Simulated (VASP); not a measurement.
# Li in VASP: a series of runs, part 3 of 3

VASP 6.6.1. The steps go on from the part before.

### 6 Single point, PBEsol (21.28 Å³/atom)

This run uses another cell than the first one, of 21.28 Å³/atom.

INCAR reads:

```
SYSTEM = Li
PREC = Accurate ; ENCUT = 520
EDIFF = 1E-6 ; ISMEAR = -1
SIGMA = 0.05 ; LREAL = .FALSE.
LASPH = .TRUE. ; NELM = 100
ALGO = Normal ; ISIF = 2
LWAVE = .FALSE. ; LCHARG = .FALSE.
GGA = PS ; NBANDS = 12
```

KPOINTS reads:

```
regular mesh
0
G
  12 12 12
  0 0 0
```

POSCAR reads:

```
Li
1.0
    1.5556501629      0.8981550403      7.6135104842
   -1.5556501629      0.8981550403      7.6135104842
    0.0000000000     -1.7963100807      7.6135104842
Li
3
Direct
    0.0000000000      0.0000000000      0.0000000000
    0.2220000000      0.2220000000      0.2220000000
    0.7780000000      0.7780000000      0.7780000000
```

Potentials or basis: VASP PAW PBE potentials, release 64 (Li_sv).

The run is started by

```console
> cat potpaw_PBE.64/Li_sv/POTCAR > POTCAR
> mpirun -np 1 vasp_std > vasp.out
```

OUTCAR:

```text
SYSTEM = Li
   PREC = Accurate
   ENCUT = 520
   EDIFF = 1E-6
   ISMEAR = -1
   LREAL = .FALSE.
   LASPH = .TRUE.
   NELM = 100
   ISIF = 2
   GGA = PS

 ion  position               nearest neighbor table
   1  0.000  0.000  0.000-
   2  0.222  0.222  0.222-
   3  0.778  0.778  0.778-

  LATTYP: Found a trigonal (rhomboedric) cell.
 ALAT       =     7.8225489323
 COS(alpha) =     0.9209034946

  Lattice vectors:

 A1 = (   1.5556501629,   0.8981550403,   7.6135104842)
 A2 = (  -1.5556501629,   0.8981550403,   7.6135104842)
 A3 = (   0.0000000000,  -1.7963100807,   7.6135104842)

Analysis of symmetry for initial positions (statically):
=====================================================================
 Subroutine PRICEL returns:
 Original cell was already a primitive cell.

 Routine SETGRP: Setting up the symmetry group for a
 trigonal (rhombohedral) supercell.

 Subroutine GETGRP returns: Found 12 space group operations
 (whereof 12 operations were pure point group operations)
 out of a pool of 12 trial point group operations.

The static configuration has the point symmetry D_3d.

Analysis of symmetry for dynamics (positions and initial velocities):
=====================================================================
 Subroutine PRICEL returns:
 Original cell was already a primitive cell.

 Routine SETGRP: Setting up the symmetry group for a
 trigonal (rhombohedral) supercell.

 Subroutine GETGRP returns: Found 12 space group operations
 (whereof 12 operations were pure point group operations)
 out of a pool of 12 trial point group operations.

The dynamic configuration has the point symmetry D_3d.

 Subroutine INISYM returns: Found 12 space group operations
 (whereof 12 operations are pure point group operations),
 and found     1 'primitive' translations

----------------------------------------------------------------------------------------

                                     Primitive cell

  volume of cell :      63.8263

  direct lattice vectors                    reciprocal lattice vectors
     1.555650163  0.898155040  7.613510484     0.321409024  0.185565586  0.043781818
    -1.555650163  0.898155040  7.613510484    -0.321409024  0.185565586  0.043781818
     0.000000000 -1.796310081  7.613510484     0.000000000 -0.371131173  0.043781818

  length of vectors
     7.822548932  7.822548932  7.822548932     0.373704689  0.373704689  0.373704689

  position of ions in fractional coordinates (direct lattice)
     0.000000000  0.000000000  0.000000000
     0.222000000  0.222000000  0.222000000
     0.778000000  0.778000000  0.778000000

  ion indices of the primitive-cell ions
   primitive index   ion index
                 1           1
                 2           2
                 3           3

----------------------------------------------------------------------------------------

 KPOINTS: regular mesh

Automatic generation of k-mesh.
 Grid dimensions read from file:
 generate k-points for:   12   12   12

 Generating k-lattice:

[... 23 lines left out ...]
  0.416667 -0.000000 -0.000000      6.000000
[... 16 lines left out ...]
  0.500000  0.166667  0.000000     12.000000
 -0.416667  0.166667  0.000000     12.000000
 [... further k-points ...]
   k-points           NKPTS =    189   k-points in BZ     NKDIM =    189   number of bands    NBANDS=     12
   number of dos      NEDOS =    301   number of ions     NIONS =      3
   total plane-waves  NPLWV = 216000
   dimension x,y,z NGX =    60 NGY =   60 NGZ =   60
   dimension x,y,z NGXF=   120 NGYF=  120 NGZF=  120
   ions per type =               3
   NGX,Y,Z   is equivalent  to a cutoff of  12.75, 12.75, 12.75 a.u.
   NGXF,Y,Z  is equivalent  to a cutoff of  25.50, 25.50, 25.50 a.u.
 SYSTEM =  Li
   PREC   = accura    normal or accurate (medium, high low for compatibility)
   ISTART =      0    job   : 0-new  1-cont  2-samecut
   ICHARG =      2    charge: 1-file 2-atom 10-const
   ISPIN  =      1    spin polarized calculation?
   LNONCOLLINEAR =      F non collinear calculations
   LSORBIT =      F    spin-orbit coupling
   LASPH  =      T    aspherical Exc in radial PAW
   ENCUT  =  520.0 eV  38.22 Ry    6.18 a.u.  14.54 14.54 14.54*2*pi/ulx,y,z
   NELM   =    100;   NELMIN=  2; NELMDL= -5     # of ELM steps
   EDIFF  = 0.1E-05   stopping-criterion for ELM
   LREAL  =      F    real-space projection
   EDIFFG = 0.1E-04   stopping-criterion for IOM
   NSW    =      0    number of steps for IOM
   IBRION =     -1    ionic relax: 0-MD 1-quasi-New 2-CG
   NFREE  =      0    steps in history (QN), initial steepest desc. (CG)
   ISIF   =      2    stress and relaxation
   ISYM   =      2    0-nonsym 1-usesym 2-fastsym
   POTIM  = 0.5000    time-step for ionic-motion
   TEBEG  =    0.0;   TEEND  =   0.0 temperature during run
   PSTRESS=    0.0 pullay stress
   NELECT =       9.0000    total number of electrons
   NUPDOWN=      -1.0000    fix difference up-down
   EMIN   =  10.00;   EMAX   =-10.00  energy-range for DOS
   EFERMI =   0.00;   METHOD = LEGACY
   ISMEAR =    -1;   SIGMA  =   0.05  broadening in eV -4-tet -1-fermi 0-gaus
   EFERMI_NEDOS =   21; number of points for ismear=-14 and -15
   IALGO  =     38    algorithm
   IMIX   =      4    mixing-type and parameters
     AMIX     =   0.40;   BMIX     =  1.00
     AMIX_MAG =   1.60;   BMIX_MAG =  1.00
  volume/ion in A,a.u.               =      21.28       143.57
  Fermi-wavevector in a.u.,A,eV,Ry     =   0.852097  1.610230  9.878779  0.726070
  Thomas-Fermi vector in A             =   1.968333
   LORBIT       =      0    0 simple, 1 ext, 2 COOP (PROOUT), +10 PAW based schemes
   GGA     = PS    functional components
   LHFCALC =     F    Hartree Fock is set to
   AEXX    =    0.0000 exact exchange contribution
   IVDW    =     0    specifies the selected vdW correction
   LEPSILON=     F    determine dielectric tensor
   LRPA    =     F    only Hartree local field effects (RPA)
 non-spin polarized calculation
  energy-cutoff  :      520.00
  volume of cell :       63.83
 maximum number of plane-waves:      1736
 NGX is ok and might be reduce to    60

 number of electron       9.0000010 magnetization

 Free energy of the ion-electron system (eV)
  ---------------------------------------------------
  ext. energy  EPLUGINS =         0.00000000
  ---------------------------------------------------
  free energy    TOTEN  =        -5.90557560 eV

  energy without entropy =       -5.89425083  energy(sigma->0) =       -5.89991322

 E-fermi :   0.4760     XC(G=0):  -6.9006

 val. band max:        0.4592825890   @ k =  -0.1667   0.1667   0.1667
 cond. band min:       0.4833543590   @ k =  -0.3333   0.1667   0.1667
 fundamental gap:      0.0240717700
 Fermi energy:         0.4759788000

 k-point     1 :       0.0000    0.0000    0.0000
  band No.  band energies     occupation
      1     -45.5025      2.00000
      2     -45.4904      2.00000
      3     -45.4855      2.00000
      4      -2.9963      2.00000
      5      -1.0710      2.00000
      6      -1.0703      2.00000
      7       5.9860      0.00000
      8       6.0119      0.00000
      9      12.8924      0.00000
     10      12.8924      0.00000
     11      13.0286      0.00000
     12      13.0286      0.00000
[... 331 lines left out ...]
 k-point    24 :      -0.4167    0.1667    0.0000
  band No.  band energies     occupation
      1     -45.4885      2.00000
      2     -45.4793      2.00000
      3     -45.4776      2.00000
      4       0.8621      0.00088
      5       1.6269      0.00000
      6       1.9209      0.00000
      7       4.0299      0.00000
      8       4.2635      0.00000
      9       4.8651      0.00000
     10       6.6883      0.00000
     11       7.2171      0.00000
     12       8.8429      0.00000

 [... further k-points ...]

------------------------ aborting loop because EDIFF is reached ----------------------------------------

  FORCE on cell =-STRESS in cart. coord.  units (eV):
  Direction    XX          YY          ZZ          XY          YZ          ZX
  --------------------------------------------------------------------------------------
  -------------------------------------------------------------------------------------
  Total       -0.2521175     -0.2521175     -0.3664940      0.0000000      0.0000000      0.0000000
  in kB       -6.3286939     -6.3286939     -9.1997916      0.0000000      0.0000000      0.0000000
  external PRESSURE =      -7.2857265 kB  Pullay stress =       0.0000000 kB

 VOLUME and BASIS-vectors are now :
 -----------------------------------------------------------------------------
  energy-cutoff  :      520.00
  volume of cell :       63.83
      direct lattice vectors                 reciprocal lattice vectors
     1.555650163  0.898155040  7.613510484     0.321409024  0.185565586  0.043781818
    -1.555650163  0.898155040  7.613510484    -0.321409024  0.185565586  0.043781818
     0.000000000 -1.796310081  7.613510484     0.000000000 -0.371131173  0.043781818

 POSITION                                       TOTAL-FORCE (eV/Angst)
 -----------------------------------------------------------------------------------
      0.00000      0.00000      0.00000         0.000000     -0.000000      0.000000
      0.00000     -0.00000      5.07060         0.000000     -0.000000      0.008933
      0.00000     -0.00000     17.76993         0.000000      0.000000     -0.008933
 -----------------------------------------------------------------------------------
    total drift:                               -0.000000     -0.000000      0.000000

  FREE ENERGIE OF THE ION-ELECTRON SYSTEM (eV)
  ---------------------------------------------------
  free  energy   TOTEN  =        -5.9055756035 eV

  energy  without entropy=       -5.8942508274  energy(sigma->0) =       -5.89991322
```

OSZICAR:

```text
N       E                     dE             d eps       ncg     rms          rms(c)
DAV:   1     0.258079816636E+02    0.25808E+02   -0.34645E+03  4536   0.650E+02
DAV:   2     0.185220989223E+00   -0.25623E+02   -0.24803E+02  5304   0.150E+02
DAV:   3    -0.581589405532E+01   -0.60011E+01   -0.59542E+01  8684   0.382E+01
DAV:   4    -0.591126962205E+01   -0.95376E-01   -0.95317E-01  5984   0.844E+00
DAV:   5    -0.591359977042E+01   -0.23301E-02   -0.23300E-02  7152   0.103E+00    0.660E-01
DAV:   6    -0.590812468573E+01    0.54751E-02   -0.22253E-03  7760   0.243E-01    0.372E-01
DAV:   7    -0.590549254350E+01    0.26321E-02   -0.36073E-03  7736   0.335E-01    0.339E-02
DAV:   8    -0.590557731060E+01   -0.84767E-04   -0.10264E-03  6412   0.173E-01    0.336E-02
DAV:   9    -0.590558761833E+01   -0.10308E-04   -0.49482E-05  7348   0.461E-02    0.392E-02
DAV:  10    -0.590557571662E+01    0.11902E-04   -0.21940E-05  8120   0.305E-02    0.204E-03
DAV:  11    -0.590557560352E+01    0.11310E-06   -0.14596E-06  4728   0.895E-03
   1 F= -.59055756E+01 E0= -.58999132E+01  d E =-.113248E-01
```

stdout:

```text
POSCAR found type information on POSCAR Li
 POSCAR found :  1 types and       3 ions
 scaLAPACK will be used
 -----------------------------------------------------------------------------
|                                                                             |
|                                                                             |
|     You enforced a specific xc type in the INCAR file but a different       |
|     I HOPE YOU KNOW WHAT YOU ARE DOING!                                     |
|                                                                             |
 -----------------------------------------------------------------------------

 LDA part: xc-table for (Slater+PW92), standard interpolation
 POSCAR, INCAR and KPOINTS ok, starting setup
 FFT: planning ... GRIDC
 FFT: planning ... GRID_SOFT
 FFT: planning ... GRID
 WAVECAR not read
 entering main loop
```

Run time: 17 min. Hardware: 1 thread of Oxide Virtual Turin-like, shared host; peak memory 0.47 GiB.

What came out:

```
Free energy            : -5.9056 eV
Largest force          : 0.009 eV/Å
Band gap on the k mesh : zero (an odd number of electrons rules out a gap without spin polarisation)
```

Forces in eV/Å, atoms in the order of the input:
```
Li   0.000  0.000  0.000
Li   0.000  0.000  0.009
Li   0.000  0.000 -0.009
```

Caveat: the cutoff is under 1.25 times the usual one of these potentials, so pressure, stress and relaxed cells hold a basis-set (Pulay) error; the PAW data sets were made with another functional, which shifts forces and pressure a little.

### 7 Summary

| cell | gap on the mesh (eV) | largest force (eV/Å) |
| --- | --- | --- |
| a = 7.822, b = 7.789, c = 7.779 Å, angles 22.9, 23.0, 22.9°, 3 atoms | none | 0.01 |
| a = 7.637 Å, angles 22.9°, 3 atoms | none | 0.01 |
| a = 7.744 Å, angles 22.9°, 3 atoms | none | 0.01 |
| a = 7.797 Å, angles 22.9°, 3 atoms | none | 0.01 |
| a = 7.823 Å, angles 22.9°, 3 atoms | none | 0.01 |

Alike in all rows: task single point; level PBEsol; potentials or basis VASP PAW PBE potentials, release 64 (Li_sv); no spin polarisation; k mesh 12 × 12 × 12; cutoff (eV) 520; smearing fermi-dirac 0.05 eV.

Caveats: the cutoff is under 1.25 times the usual one of these potentials, so pressure, stress and relaxed cells hold a basis-set (Pulay) error; the PAW data sets were made with another functional, which shifts forces and pressure a little.

Total energies depend on the potentials used, so only differences within one code and one set of settings carry meaning.

The gap in the log of VASP goes by the Fermi energy; the results here count the filled bands.